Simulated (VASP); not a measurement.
# Ni (Pm-3m) in VASP: a series of runs

Aim: see how the results for Ni move with the level of theory and the settings. Levels: PBE, LDA. Tasks: single point, relaxation of cell and atoms.

All numbers are computed with VASP 6.6.1; they aren't measurements. Logs are shortened: lines on timing, memory, paths and dates and some standing lists are left out, and cuts for length are marked.

### Step 1. The cell of the first run

The structure is cubic, space group Pm-3m (No. 221). Conventional cell: a = 2.329 Å, b = 2.329 Å, c = 2.329 Å, α = 90.00°, β = 90.00°, γ = 90.00°. Ni (site symmetry m-3m) has 6 Ni at 2.33 Å within 3.1 Å.

This isn't the form of Ni at room conditions, which is fcc.

### Step 2. Single point, PBE

INCAR

```
SYSTEM = Ni
PREC = Accurate
ENCUT = 520
EDIFF = 1E-6
ISMEAR = -1
SIGMA = 0.05
LREAL = .False.
LASPH = .True.
NELM = 100
ALGO = Normal
ISIF = 2
LWAVE = .False.
LCHARG = .False.
GGA = PE
NBANDS = 11
```

KPOINTS

```
Automatic mesh
0
Gamma
  16 16 16
  0 0 0
```

POSCAR

```
Ni
1.0
    2.3292659376      0.0000000000      0.0000000000
    0.0000000000      2.3292659376      0.0000000000
    0.0000000000      0.0000000000      2.3292659376
Ni
1
Direct
    0.0000000000      0.0000000000      0.0000000000
```

Potentials or basis: VASP PAW PBE potentials, release 64 (Ni).

On the command line:

```sh
> cat potpaw_PBE.64/Ni/POTCAR > POTCAR
> mpirun -np 1 vasp_std > vasp.out
```

OUTCAR:

```text
SYSTEM = Ni
   PREC = Accurate
   ENCUT = 520
   EDIFF = 1E-6
   ISMEAR = -1
   LREAL = .False.
   LASPH = .True.
   NELM = 100
   ISIF = 2
   GGA = PE

 ion  position               nearest neighbor table
   1  0.000  0.000  0.000-

  LATTYP: Found a simple cubic cell.
 ALAT       =     2.3292659376

  Lattice vectors:

 A1 = (   2.3292659376,   0.0000000000,   0.0000000000)
 A2 = (   0.0000000000,   2.3292659376,   0.0000000000)
 A3 = (   0.0000000000,   0.0000000000,   2.3292659376)

Analysis of symmetry for initial positions (statically):
=====================================================================
 Subroutine PRICEL returns:
 Original cell was already a primitive cell.

 Routine SETGRP: Setting up the symmetry group for a
 simple cubic supercell.

 Subroutine GETGRP returns: Found 48 space group operations
 (whereof 48 operations were pure point group operations)
 out of a pool of 48 trial point group operations.

The static configuration has the point symmetry O_h .

Analysis of symmetry for dynamics (positions and initial velocities):
=====================================================================
 Subroutine PRICEL returns:
 Original cell was already a primitive cell.

 Routine SETGRP: Setting up the symmetry group for a
 simple cubic supercell.

 Subroutine GETGRP returns: Found 48 space group operations
 (whereof 48 operations were pure point group operations)
 out of a pool of 48 trial point group operations.

The dynamic configuration has the point symmetry O_h .

 Subroutine INISYM returns: Found 48 space group operations
 (whereof 48 operations are pure point group operations),
 and found     1 'primitive' translations

----------------------------------------------------------------------------------------

                                     Primitive cell

  volume of cell :      12.6374

  direct lattice vectors                    reciprocal lattice vectors
     2.329265938  0.000000000  0.000000000     0.429319806  0.000000000  0.000000000
     0.000000000  2.329265938  0.000000000     0.000000000  0.429319806  0.000000000
     0.000000000  0.000000000  2.329265938     0.000000000  0.000000000  0.429319806

  length of vectors
     2.329265938  2.329265938  2.329265938     0.429319806  0.429319806  0.429319806

  position of ions in fractional coordinates (direct lattice)
     0.000000000  0.000000000  0.000000000

  ion indices of the primitive-cell ions
   primitive index   ion index
                 1           1

----------------------------------------------------------------------------------------

 KPOINTS: Automatic mesh

Automatic generation of k-mesh.
 Grid dimensions read from file:
 generate k-points for:   16   16   16

 Generating k-lattice:

  Cartesian coordinates                     Fractional coordinates (reciprocal lattice)
     0.026832488  0.000000000  0.000000000     0.062500000  0.000000000  0.000000000
     0.000000000  0.026832488  0.000000000     0.000000000  0.062500000  0.000000000
     0.000000000  0.000000000  0.026832488     0.000000000  0.000000000  0.062500000

  Length of vectors
     0.026832488  0.026832488  0.026832488

  Shift w.r.t. Gamma in fractional coordinates (k-lattice)
     0.000000000  0.000000000  0.000000000

 Subroutine IBZKPT returns following result:
 ===========================================

 Found    165 irreducible k-points:

 Following reciprocal coordinates:
            Coordinates               Weight
  0.000000  0.000000  0.000000      1.000000
  0.062500  0.000000  0.000000      6.000000
  0.125000  0.000000  0.000000      6.000000
  0.187500  0.000000  0.000000      6.000000
  0.250000  0.000000  0.000000      6.000000
  0.312500  0.000000  0.000000      6.000000
[... 16 lines left out ...]
  0.437500  0.125000  0.000000     24.000000
  0.500000  0.125000  0.000000     12.000000
 [... further k-points ...]
   k-points           NKPTS =    165   k-points in BZ     NKDIM =    165   number of bands    NBANDS=     11
   number of dos      NEDOS =    301   number of ions     NIONS =      1
   total plane-waves  NPLWV =   5832
   dimension x,y,z NGX =    18 NGY =   18 NGZ =   18
   dimension x,y,z NGXF=    36 NGYF=   36 NGZF=   36
   ions per type =               1
   NGX,Y,Z   is equivalent  to a cutoff of  12.85, 12.85, 12.85 a.u.
   NGXF,Y,Z  is equivalent  to a cutoff of  25.69, 25.69, 25.69 a.u.
 SYSTEM =  Ni
   PREC   = accura    normal or accurate (medium, high low for compatibility)
   ISTART =      0    job   : 0-new  1-cont  2-samecut
   ICHARG =      2    charge: 1-file 2-atom 10-const
   ISPIN  =      1    spin polarized calculation?
   LNONCOLLINEAR =      F non collinear calculations
   LSORBIT =      F    spin-orbit coupling
   LASPH  =      T    aspherical Exc in radial PAW
   ENCUT  =  520.0 eV  38.22 Ry    6.18 a.u.   4.33  4.33  4.33*2*pi/ulx,y,z
   NELM   =    100;   NELMIN=  2; NELMDL= -5     # of ELM steps
   EDIFF  = 0.1E-05   stopping-criterion for ELM
   LREAL  =      F    real-space projection
   EDIFFG = 0.1E-04   stopping-criterion for IOM
   NSW    =      0    number of steps for IOM
   IBRION =     -1    ionic relax: 0-MD 1-quasi-New 2-CG
   NFREE  =      0    steps in history (QN), initial steepest desc. (CG)
   ISIF   =      2    stress and relaxation
   ISYM   =      2    0-nonsym 1-usesym 2-fastsym
   POTIM  = 0.5000    time-step for ionic-motion
   TEBEG  =    0.0;   TEEND  =   0.0 temperature during run
   PSTRESS=    0.0 pullay stress
   NELECT =      10.0000    total number of electrons
   NUPDOWN=      -1.0000    fix difference up-down
   EMIN   =  10.00;   EMAX   =-10.00  energy-range for DOS
   EFERMI =   0.00;   METHOD = LEGACY
   ISMEAR =    -1;   SIGMA  =   0.05  broadening in eV -4-tet -1-fermi 0-gaus
   EFERMI_NEDOS =   21; number of points for ismear=-14 and -15
   IALGO  =     38    algorithm
   IMIX   =      4    mixing-type and parameters
     AMIX     =   0.40;   BMIX     =  1.00
     AMIX_MAG =   1.60;   BMIX_MAG =  1.00
  volume/ion in A,a.u.               =      12.64        85.28
  Fermi-wavevector in a.u.,A,eV,Ry     =   1.514220  2.861462 31.196300  2.292863
  Thomas-Fermi vector in A             =   2.623907
   LORBIT       =      0    0 simple, 1 ext, 2 COOP (PROOUT), +10 PAW based schemes
   GGA     = PE    functional components
   LHFCALC =     F    Hartree Fock is set to
   AEXX    =    0.0000 exact exchange contribution
   IVDW    =     0    specifies the selected vdW correction
   LEPSILON=     F    determine dielectric tensor
   LRPA    =     F    only Hartree local field effects (RPA)
 non-spin polarized calculation
  energy-cutoff  :      520.00
  volume of cell :       12.64
 maximum number of plane-waves:       360
 NGX is ok and might be reduce to    18
   NGX =  9   NGY =  9   NGZ =  9

 number of electron      10.0000018 magnetization

 Free energy of the ion-electron system (eV)
  ---------------------------------------------------
  ext. energy  EPLUGINS =         0.00000000
  ---------------------------------------------------
  free energy    TOTEN  =        -4.76658907 eV

  energy without entropy =       -4.74426399  energy(sigma->0) =       -4.75542653

 E-fermi :   7.3455     XC(G=0): -12.2918

 val. band max:        7.3450674657   @ k =   0.5000   0.3125   0.3125
 cond. band min:       7.3480803664   @ k =   0.3750   0.3750   0.3750
 fundamental gap:      0.0030129007
 Fermi energy:         7.3454878591

 k-point     1 :       0.0000    0.0000    0.0000
  band No.  band energies     occupation
      1      -0.5278      2.00000
      2       4.0964      2.00000
      3       4.0964      2.00000
      4       7.4091      0.43769
      5       7.4091      0.43769
      6       7.4091      0.43769
      7      26.8409      0.00000
      8      26.8409      0.00000
      9      26.8409      0.00000
     10      30.6457      0.00000
     11      30.6457      0.00000

 k-point     2 :       0.0625    0.0000    0.0000
  band No.  band energies     occupation
      1      -0.4124      2.00000
      2       4.1124      2.00000
      3       4.1474      2.00000
      4       7.3657      0.80041
      5       7.3657      0.80041
      6       7.4126      0.41445
      7      25.2752      0.00000
      8      26.9974      0.00000
      9      26.9974      0.00000
     10      30.6730      0.00000
     11      31.7686      0.00000

 k-point     3 :       0.1250    0.0000    0.0000
  band No.  band energies     occupation
      1      -0.0717      2.00000
      2       4.1580      2.00000
      3       4.2964      2.00000
      4       7.2440      1.76786
      5       7.2440      1.76786
      6       7.4225      0.35325
      7      22.6762      0.00000
      8      27.4585      0.00000
      9      27.4585      0.00000
     10      30.7552      0.00000
     11      32.7603      0.00000

 k-point     4 :       0.1875    0.0000    0.0000
  band No.  band energies     occupation
      1       0.4766      2.00000
      2       4.2270      2.00000
      3       4.5320      2.00000
      4       7.0666      1.99247
      5       7.0666      1.99247
      6       7.4373      0.27516
      7      20.0479      0.00000
      8      28.2021      0.00000
      9      28.2021      0.00000
     10      30.8924      0.00000
     11      33.1848      0.00000
[... 239 lines left out ...]
 k-point    22 :       0.3750    0.1250    0.0000
  band No.  band energies     occupation
      1       3.1825      2.00000
      2       4.6355      2.00000
      3       5.3514      2.00000
      4       6.5354      2.00000
      5       6.9078      1.99968
      6       7.3414      1.04058
      7      13.6202      0.00000
      8      26.6779      0.00000
      9      32.3716      0.00000
     10      32.6466      0.00000
     11      33.2689      0.00000

 k-point    23 :       0.4375    0.1250    0.0000
  band No.  band energies     occupation
      1       3.7773      2.00000
      2       4.7102      2.00000
      3       5.2757      2.00000
      4       6.4320      2.00000
      5       7.3532      0.92259
      6       7.4661      0.16444
      7      11.9923      0.00000
      8      27.8935      0.00000
      9      31.2122      0.00000
     10      33.3001      0.00000
     11      33.8520      0.00000

 k-point    24 :       0.5000    0.1250    0.0000
  band No.  band energies     occupation
      1       4.0092      2.00000
      2       4.7562      2.00000
      3       5.1930      2.00000
      4       6.3961      2.00000
      5       7.3574      0.88126
      6       7.8472      0.00009
      7      11.2606      0.00000
      8      28.7932      0.00000
      9      30.1738      0.00000
     10      33.3903      0.00000
     11      34.8673      0.00000

 [... further k-points ...]

------------------------ aborting loop because EDIFF is reached ----------------------------------------

  FORCE on cell =-STRESS in cart. coord.  units (eV):
  Direction    XX          YY          ZZ          XY          YZ          ZX
  --------------------------------------------------------------------------------------
  -------------------------------------------------------------------------------------
  Total       -0.0787490     -0.0787490     -0.0787490     -0.0000000     -0.0000000      0.0000000
  in kB       -9.9838599     -9.9838599     -9.9838599     -0.0000000     -0.0000000      0.0000000
  external PRESSURE =      -9.9838599 kB  Pullay stress =       0.0000000 kB

 VOLUME and BASIS-vectors are now :
 -----------------------------------------------------------------------------
  energy-cutoff  :      520.00
  volume of cell :       12.64
      direct lattice vectors                 reciprocal lattice vectors
     2.329265938  0.000000000  0.000000000     0.429319806  0.000000000  0.000000000
     0.000000000  2.329265938  0.000000000     0.000000000  0.429319806  0.000000000
     0.000000000  0.000000000  2.329265938     0.000000000  0.000000000  0.429319806

 POSITION                                       TOTAL-FORCE (eV/Angst)
 -----------------------------------------------------------------------------------
      0.00000      0.00000      0.00000         0.000000      0.000000      0.000000
 -----------------------------------------------------------------------------------
    total drift:                                0.000000      0.000000      0.000000

  FREE ENERGIE OF THE ION-ELECTRON SYSTEM (eV)
  ---------------------------------------------------
  free  energy   TOTEN  =        -4.7665890680 eV

  energy  without entropy=       -4.7442639872  energy(sigma->0) =       -4.75542653
```

Wall time 24 s (1 thread of Intel Xeon 8259CL, shared host); peak memory 0.14 GiB.

What came out:

| Quantity | Value |
| --- | --- |
| Free energy | -4.7666 eV |
| Pressure | -1.0 GPa |
| Band gap on the k mesh | zero (bands 5 and 6 overlap by 1.22 eV) |

Levels at points of the mesh, in eV from the Fermi level:
```tsv
k point	band 1	band 2	band 3	band 4	band 5	band 6	band 7	band 8	band 9	band 10
(0.00, 0.00, 0.00)	-7.87	-3.25	-3.25	0.06	0.06	0.06	19.50	19.50	19.50	23.30
(0.50, 0.00, 0.00)	-3.69	-2.82	-0.98	-0.98	-0.95	0.16	3.85	24.51	26.69	26.81
(0.50, 0.50, 0.00)	-3.84	-2.49	-0.77	-0.77	0.76	5.28	5.28	11.39	11.42	31.18
(0.50, 0.50, 0.50)	-2.89	-2.89	-2.89	0.82	0.82	11.85	11.85	11.85	13.89	17.15
```

Caveat: the run has no spin polarisation. Spin polarisation is off, so any magnetic state and its effect on volume and gap are missing.

### Step 3. Single point, PBE, collinear spin, ferromagnetic start

INCAR

```
ALGO = Normal
EDIFF = 1E-6
ENCUT = 520
GGA = PE
ISIF = 2
ISMEAR = -1
ISPIN = 2
LASPH = True
LCHARG = False
LMAXMIX = 4
LORBIT = 11
LREAL = False
LWAVE = False
MAGMOM = 1.5
NBANDS = 15
NELM = 150
PREC = Accurate
SIGMA = 0.05
```

KPOINTS

```
k-points
0
Gamma
  16 16 16
```

POSCAR is that of step 2.

Potentials or basis: VASP PAW PBE potentials, release 64 (Ni).

On the command line:

```sh
> cat potpaw_PBE.64/Ni/POTCAR > POTCAR
> mpirun -np 1 vasp_std > vasp.out
```

Wall time 63 s (1 thread of Intel Xeon 8259CL, shared host); peak memory 0.16 GiB.

It converged, with:

```
Free energy                                           : -4.7837 eV
Pressure                                              : -0.2 GPa
Net moment                                            : 0.54 μB per cell
Site moments                                          : Ni +0.55 μB
Valence electrons inside the program's atomic spheres : Ni 9.24
```

Levels at points of the mesh, in eV from the Fermi level:
Spin up:
| k point | band 1 | band 2 | band 3 | band 4 | band 5 | band 6 | band 7 | band 8 | band 9 | band 10 |
| --- | --- | --- | --- | --- | --- | --- | --- | --- | --- | --- |
| (0.00, 0.00, 0.00) | -7.97 | -3.57 | -3.57 | -0.38 | -0.38 | -0.38 | 19.37 | 19.37 | 19.37 | 23.17 |
| (0.50, 0.00, 0.00) | -3.91 | -3.15 | -1.40 | -1.40 | -1.03 | -0.29 | 3.57 | 24.46 | 26.61 | 26.66 |
| (0.50, 0.50, 0.00) | -4.15 | -2.81 | -1.19 | -1.19 | 0.37 | 5.18 | 5.18 | 11.17 | 11.24 | 31.10 |
| (0.50, 0.50, 0.50) | -3.25 | -3.25 | -3.25 | 0.43 | 0.43 | 11.72 | 11.72 | 11.72 | 13.85 | 16.99 |
Spin down:
```
           k point  band 3  band 4  band 5  band 6  band 7  band 8
(0.00, 0.00, 0.00)   -3.13    0.28    0.28    0.28   19.45   19.45
(0.50, 0.00, 0.00)   -1.03   -0.79   -0.79    0.37    3.93   24.39
(0.50, 0.50, 0.00)   -0.57   -0.57    0.94    5.21    5.21   11.41
(0.50, 0.50, 0.50)   -2.75    0.99    0.99   11.81   11.81   11.81
```

### Step 4. Single point, LDA, collinear spin, ferromagnetic start

INCAR

```
PREC = Accurate ; ENCUT = 520
EDIFF = 1E-6 ; ISMEAR = -1
SIGMA = 0.05 ; LREAL = F
LASPH = T ; NELM = 150
ALGO = Normal ; ISIF = 2
LWAVE = F ; LCHARG = T
ISPIN = 2 ; MAGMOM = 1.5
LORBIT = 11 ; LMAXMIX = 4
LELF = T ; LVHAR = T
NBANDS = 15
```

KPOINTS

```
regular mesh
0
Gamma
  16 16 16
```

POSCAR is that of step 3.

Potentials or basis: VASP PAW LDA potentials, release 64 (Ni).

On the command line:

```sh
> cat potpaw_LDA.64/Ni/POTCAR > POTCAR
> mpirun -np 1 vasp_std > vasp.out
```

Run time: 60 s. Hardware: 1 thread of Intel Xeon 8259CL, shared host; peak memory 0.16 GiB.

The run converged. Its results:

```yaml
Free_energy: -5.7758 eV
Pressure: -13.6 GPa
Net_moment: 0.51 μB per cell
Site_moments: Ni +0.51 μB
Valence_electrons_inside_the_program's_atomic_spheres: Ni 9.26
```

Levels at points of the mesh, in eV from the Fermi level:
Spin up:
| k point | band 2 | band 3 | band 4 | band 5 | band 6 | band 7 | band 8 | band 9 |
| --- | --- | --- | --- | --- | --- | --- | --- | --- |
| (0.00, 0.00, 0.00) | -3.57 | -3.57 | -0.28 | -0.28 | -0.28 | 19.34 | 19.34 | 19.34 |
| (0.50, 0.00, 0.00) | -3.14 | -1.31 | -1.31 | -0.96 | -0.19 | 3.60 | 24.53 | 26.55 |
| (0.50, 0.50, 0.00) | -2.81 | -1.11 | -1.11 | 0.42 | 5.17 | 5.17 | 11.14 | 11.41 |
| (0.50, 0.50, 0.50) | -3.18 | -3.18 | 0.47 | 0.47 | 11.63 | 11.63 | 11.63 | 14.03 |
Spin down:
```csv
k point,band 3,band 4,band 5,band 6,band 7,band 8
"(0.00, 0.00, 0.00)",-3.17,0.27,0.27,0.27,19.42,19.42
"(0.50, 0.00, 0.00)",-0.92,-0.80,-0.80,0.36,3.93,24.54
"(0.50, 0.50, 0.00)",-0.59,-0.59,0.92,5.24,5.24,11.36
"(0.50, 0.50, 0.50)",-2.76,0.98,0.98,11.73,11.73,11.73
```

Caveat: the cell stands under tension.

### Step 5. Single point, PBE, collinear spin, ferromagnetic start

INCAR

```
SYSTEM = Ni
PREC     = Accurate       ! precision mode
ENCUT    = 520            ! plane-wave cutoff, eV
EDIFF    = 1E-6           ! SCF threshold, eV
ISMEAR   = -1             ! smearing method
SIGMA    = 0.05           ! smearing width, eV
LREAL    = .FALSE.        ! projectors in reciprocal space
LASPH    = .TRUE.         ! aspherical terms in the spheres
NELM     = 150            ! most SCF steps
ALGO     = Normal         ! electronic algorithm
ISIF     = 2              ! what is computed and relaxed
LWAVE    = .FALSE.        ! write WAVECAR
LCHARG   = .FALSE.        ! write CHGCAR
ISPIN    = 2              ! spin polarisation
MAGMOM   = 1.5            ! initial moments
LORBIT   = 11             ! projections on sites
LMAXMIX  = 4              ! l up to which the mixer works
GGA      = PE             ! functional
NBANDS   = 15             ! bands
```

KPOINTS

```
Automatic mesh
0
G
  16 16 16
  0 0 0
```

POSCAR is that of step 4.

Potentials or basis: VASP PAW PBE potentials, release 64 (Ni).

On the command line:

```sh
> cat potpaw_PBE.64/Ni/POTCAR > POTCAR
> mpirun -np 1 vasp_std > vasp.out
```

It took 60 s on 1 thread of Intel Xeon 8259CL, shared host; peak memory 0.16 GiB.

The run converged. Its results:

```
Free energy                                           : -4.7837 eV
Pressure                                              : -0.2 GPa
Net moment                                            : 0.54 μB per cell
Site moments                                          : Ni +0.55 μB
Valence electrons inside the program's atomic spheres : Ni 9.24
```

Levels at points of the mesh, in eV from the Fermi level:
Spin up:
```csv
k point,band 1,band 2,band 3,band 4,band 5,band 6,band 7,band 8,band 9,band 10
"(0.00, 0.00, 0.00)",-7.97,-3.57,-3.57,-0.38,-0.38,-0.38,19.37,19.37,19.37,23.17
"(0.50, 0.00, 0.00)",-3.91,-3.15,-1.40,-1.40,-1.03,-0.29,3.57,24.46,26.61,26.66
"(0.50, 0.50, 0.00)",-4.15,-2.81,-1.19,-1.19,0.37,5.18,5.18,11.17,11.24,31.10
"(0.50, 0.50, 0.50)",-3.25,-3.25,-3.25,0.43,0.43,11.72,11.72,11.72,13.85,16.99
```
Spin down:
```csv
k point,band 2,band 3,band 4,band 5,band 6,band 7,band 8,band 9
"(0.00, 0.00, 0.00)",-3.13,-3.13,0.28,0.28,0.28,19.45,19.45,19.45
"(0.50, 0.00, 0.00)",-2.69,-1.03,-0.79,-0.79,0.37,3.93,24.39,26.59
"(0.50, 0.50, 0.00)",-2.37,-0.57,-0.57,0.94,5.21,5.21,11.41,11.42
"(0.50, 0.50, 0.50)",-2.75,-2.75,0.99,0.99,11.81,11.81,11.81,13.76
```

(Part 1 of 2 ends here.)
